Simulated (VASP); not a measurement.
# SnO (P1) in VASP: single point with PBEsol

Aim: the single point of SnO with PBEsol.

Program: VASP 6.6.1. These are calculated values, not measurements. Logs are shortened: lines on timing, memory, paths and dates and some standing lists are left out, and cuts for length are marked.

## 1. The cell of the first run

The typed cell holds 4 atoms: a = 3.297 Å, b = 5.671 Å, c = 3.991 Å, α = 89.73°, β = 85.76°, γ = 88.81°.

## 2. Single point, PBEsol (atoms moved at random and the cell strained at random)

File INCAR:

```
PREC = Accurate ; ENCUT = 520
EDIFF = 1E-6 ; ISMEAR = 0
SIGMA = 0.05 ; LREAL = False
LASPH = True ; NELM = 80
ALGO = Normal ; ISIF = 2
LWAVE = False ; LCHARG = False
GGA = PS ; NBANDS = 28
```

File KPOINTS:

```
regular mesh
0
Gamma
  8 6 6
```

File POSCAR:

```
SnO
1.0
    3.2947296765      0.0345498169      0.1196505400
    0.0584318814      5.6708029998      0.0118825040
    0.1505693704      0.0088414973      3.9880210846
Sn O
2 2
Direct
    0.0079723308      0.2317168930      0.5112960176
    0.5055998716      0.7799418829      0.0088818814
   -0.0058205024      0.8874335333      0.7392167085
    0.4922483000      0.1009076909      0.2406073925
```

Potentials or basis: VASP PAW PBE potentials, release 64 (Sn_d, O).

Launch:

```console
$ cat potpaw_PBE.64/Sn_d/POTCAR potpaw_PBE.64/O/POTCAR > POTCAR
$ mpirun -np 1 vasp_std > vasp.out
```

OUTCAR:

```text
PREC = Accurate
   ENCUT = 520
   EDIFF = 1E-6
   ISMEAR = 0
   LREAL = False
   LASPH = True
   NELM = 80
   ISIF = 2
   GGA = PS

 ion  position               nearest neighbor table
   1  0.008  0.232  0.511-   4 1.99   3 2.15   4 2.22   2 3.56   2 3.59   2 3.67   2 3.75
   2  0.506  0.780  0.009-   3 1.98   4 2.04   3 2.14   1 3.56   1 3.59   1 3.67   1 3.75
   3  0.994  0.887  0.739-   2 1.98   2 2.14   1 2.15
   4  0.492  0.101  0.241-   1 1.99   2 2.04   1 2.22

  LATTYP: Found a triclinic cell.
 ALAT       =     6.9192467354
 B/A-ratio  =     0.8196147208
 C/A-ratio  =     1.2150777778
 COS(alpha) =     0.0037168189
 COS(beta)  =     0.5338861873
 COS(gamma) =     0.8169051257

  Lattice vectors:

 A1 = (  -0.0921374890,   5.6619615025,  -3.9761385806)
 A2 = (   0.0584318814,   5.6708029998,   0.0118825040)
 A3 = (   2.9935909357,   0.0168668223,  -7.8563916292)

Analysis of symmetry for initial positions (statically):
=====================================================================
 Subroutine PRICEL returns:
 Original cell was already a primitive cell.

 Routine SETGRP: Setting up the symmetry group for a
 triclinic supercell.

 Subroutine GETGRP returns: Found  1 space group operations
 (whereof  1 operations were pure point group operations)
 out of a pool of  2 trial point group operations.

The static configuration has the point symmetry C_1 .

Analysis of symmetry for dynamics (positions and initial velocities):
=====================================================================
 Subroutine PRICEL returns:
 Original cell was already a primitive cell.

 Routine SETGRP: Setting up the symmetry group for a
 triclinic supercell.

 Subroutine GETGRP returns: Found  1 space group operations
 (whereof  1 operations were pure point group operations)
 out of a pool of  2 trial point group operations.

The dynamic configuration has the point symmetry C_1 .

 Subroutine INISYM returns: Found  1 space group operations
 (whereof  1 operations are pure point group operations),
 and found     1 'primitive' translations

----------------------------------------------------------------------------------------

                                     Primitive cell

  volume of cell :      74.4008

[... 84 lines left out ...]
   ISTART =      0    job   : 0-new  1-cont  2-samecut
   ICHARG =      2    charge: 1-file 2-atom 10-const
   ISPIN  =      1    spin polarized calculation?
   LNONCOLLINEAR =      F non collinear calculations
   LSORBIT =      F    spin-orbit coupling
   LASPH  =      T    aspherical Exc in radial PAW
   ENCUT  =  520.0 eV  38.22 Ry    6.18 a.u.   6.13 10.54  7.42*2*pi/ulx,y,z
   NELM   =     80;   NELMIN=  2; NELMDL= -5     # of ELM steps
   EDIFF  = 0.1E-05   stopping-criterion for ELM
   LREAL  =      F    real-space projection
   EDIFFG = 0.1E-04   stopping-criterion for IOM
   NSW    =      0    number of steps for IOM
   IBRION =     -1    ionic relax: 0-MD 1-quasi-New 2-CG
   NFREE  =      0    steps in history (QN), initial steepest desc. (CG)
   ISIF   =      2    stress and relaxation
   ISYM   =      2    0-nonsym 1-usesym 2-fastsym
   POTIM  = 0.5000    time-step for ionic-motion
   TEBEG  =    0.0;   TEEND  =   0.0 temperature during run
   PSTRESS=    0.0 pullay stress
   NELECT =      40.0000    total number of electrons
   NUPDOWN=      -1.0000    fix difference up-down
   EMIN   =  10.00;   EMAX   =-10.00  energy-range for DOS
   EFERMI =   0.00;   METHOD = LEGACY
   ISMEAR =     0;   SIGMA  =   0.05  broadening in eV -4-tet -1-fermi 0-gaus
   EFERMI_NEDOS =   21; number of points for ismear=-14 and -15
   IALGO  =     38    algorithm
   IMIX   =      4    mixing-type and parameters
     AMIX     =   0.40;   BMIX     =  1.00
     AMIX_MAG =   1.60;   BMIX_MAG =  1.00
  volume/ion in A,a.u.               =      18.60       125.52
  Fermi-wavevector in a.u.,A,eV,Ry     =   1.331176  2.515559 24.109941  1.772031
  Thomas-Fermi vector in A             =   2.460207
   LORBIT       =      0    0 simple, 1 ext, 2 COOP (PROOUT), +10 PAW based schemes
   GGA     = PS    functional components
   LHFCALC =     F    Hartree Fock is set to
   AEXX    =    0.0000 exact exchange contribution
   IVDW    =     0    specifies the selected vdW correction
   LEPSILON=     F    determine dielectric tensor
   LRPA    =     F    only Hartree local field effects (RPA)
 non-spin polarized calculation
 Gauss-broadening in eV      SIGMA  =   0.05
  energy-cutoff  :      520.00
  volume of cell :       74.40
 maximum number of plane-waves:      2022
 NGX is ok and might be reduce to    28

 number of electron      39.9999999 magnetization

 Free energy of the ion-electron system (eV)
  ---------------------------------------------------
  ext. energy  EPLUGINS =         0.00000000
  ---------------------------------------------------
  free energy    TOTEN  =       -23.50794539 eV

  energy without entropy =      -23.50794539  energy(sigma->0) =      -23.50794539

 E-fermi :   6.0361     XC(G=0): -10.1222

 val. band max:        5.7373346448   @ k =   0.0000   0.0000   0.0000
 cond. band min:       7.0500531261   @ k =   0.3750   0.5000   0.0000
 fundamental gap:      1.3127184813
 Fermi energy:         6.0360673095

 k-point     1 :       0.0000    0.0000    0.0000
  band No.  band energies     occupation
      1     -15.9102      2.00000
      2     -15.4095      2.00000
      3     -15.2876      2.00000
      4     -15.2080      2.00000
      5     -15.1589      2.00000
      6     -15.1172      2.00000
[... 733 lines left out ...]
     27      14.6789      0.00000
     28      16.0306      0.00000

 [... further k-points ...]
[... 5 lines left out ...]
  --------------------------------------------------------------------------------------
  -------------------------------------------------------------------------------------
  Total        4.2315110      2.9903511      2.9029754     -0.3152004      0.3763228     -3.0269414
  in kB       91.1230881     64.3954427     62.5138604     -6.7876533      8.1038885    -65.1833951
  external PRESSURE =      72.6774637 kB  Pullay stress =       0.0000000 kB

 VOLUME and BASIS-vectors are now :
 -----------------------------------------------------------------------------
  energy-cutoff  :      520.00
  volume of cell :       74.40
      direct lattice vectors                 reciprocal lattice vectors
     3.294729676  0.034549817  0.119650540     0.303964149 -0.003108010 -0.011469401
     0.058431881  5.670803000  0.011882504    -0.001837715  0.176361479 -0.000321612
     0.150569370  0.008841497  3.988021085    -0.009114204 -0.000432230  0.251096000

 POSITION                                       TOTAL-FORCE (eV/Angst)
 -----------------------------------------------------------------------------------
      0.11679      1.31882      2.04277        -1.167965      0.810690      0.681445
      1.71273      4.44044      0.10518        -1.111524     -2.141075      0.875833
      3.43871      5.07335      3.07751         1.187962      0.940974     -1.111272
      1.66395      0.59136      1.01964         1.091527      0.389411     -0.446006
 -----------------------------------------------------------------------------------
    total drift:                                0.000110      0.000146      0.001117

  FREE ENERGIE OF THE ION-ELECTRON SYSTEM (eV)
  ---------------------------------------------------
  free  energy   TOTEN  =       -23.5079453875 eV

  energy  without entropy=      -23.5079453875  energy(sigma->0) =      -23.50794539
```

OSZICAR:

```text
N       E                     dE             d eps       ncg     rms          rms(c)
DAV:   1     0.438027890862E+03    0.43803E+03   -0.20340E+04  8560   0.215E+03
DAV:   2     0.415543376931E+02   -0.39647E+03   -0.38029E+03  8572   0.544E+02
DAV:   3    -0.237350303551E+02   -0.65289E+02   -0.64260E+02  9312   0.189E+02
DAV:   4    -0.269278975950E+02   -0.31929E+01   -0.31774E+01  9696   0.448E+01
DAV:   5    -0.270066608461E+02   -0.78763E-01   -0.78747E-01  9264   0.756E+00    0.114E+01
DAV:   6    -0.235629596539E+02    0.34437E+01   -0.14392E+01 13304   0.458E+01    0.496E+00
DAV:   7    -0.235508075522E+02    0.12152E-01   -0.17749E+00  9492   0.859E+00    0.260E+00
DAV:   8    -0.235202788485E+02    0.30529E-01   -0.32171E-01 12412   0.446E+00    0.817E-01
DAV:   9    -0.235071212090E+02    0.13158E-01   -0.56315E-02 12880   0.285E+00    0.210E-01
DAV:  10    -0.235080197775E+02   -0.89857E-03   -0.68589E-03 10572   0.834E-01    0.928E-02
DAV:  11    -0.235079383682E+02    0.81409E-04   -0.64670E-04 12556   0.278E-01    0.291E-02
DAV:  12    -0.235079529654E+02   -0.14597E-04   -0.24444E-04 11468   0.117E-01    0.284E-02
DAV:  13    -0.235079455217E+02    0.74437E-05   -0.41465E-05 12772   0.714E-02    0.814E-03
DAV:  14    -0.235079453875E+02    0.13421E-06   -0.38908E-06  8156   0.132E-02
   1 F= -.23507945E+02 E0= -.23507945E+02  d E =-.353148E-19
```

stdout:

```text
POSCAR found type information on POSCAR SnO
 POSCAR found :  2 types and       4 ions
 scaLAPACK will be used
 -----------------------------------------------------------------------------
|                                                                             |
|                                                                             |
|     You enforced a specific xc type in the INCAR file but a different       |
|     I HOPE YOU KNOW WHAT YOU ARE DOING!                                     |
|                                                                             |
 -----------------------------------------------------------------------------

 LDA part: xc-table for (Slater+PW92), standard interpolation
 POSCAR, INCAR and KPOINTS ok, starting setup
 FFT: planning ... GRIDC
 FFT: planning ... GRID_SOFT
 FFT: planning ... GRID
 WAVECAR not read
 entering main loop
```

Wall time 4 min (1 thread of Intel Xeon Platinum 8259CL at 2.50GHz (Skylake/Cascade Lake), shared host); peak memory 0.36 GiB.

What came out:

- Free energy: -23.5079 eV
- Pressure: 7.3 GPa
- Largest force: 2.566 eV/Å
- Band gap on the k mesh: 1.31 eV (least direct gap 2.00 eV)

Forces on the atoms (eV/Å):
```
Sn  -1.168  0.811  0.681
Sn  -1.112 -2.141  0.876
O    1.188  0.941 -1.111
O    1.092  0.389 -0.446
```

Caveat: the cell differs from its parent crystal (atoms moved at random and the cell strained at random); the cell stands under pressure; the PAW data sets were made with another functional, which shifts forces and pressure a little; spin-orbit coupling is left out, which moves the levels of the heavy elements. A k mesh can miss the band edges.
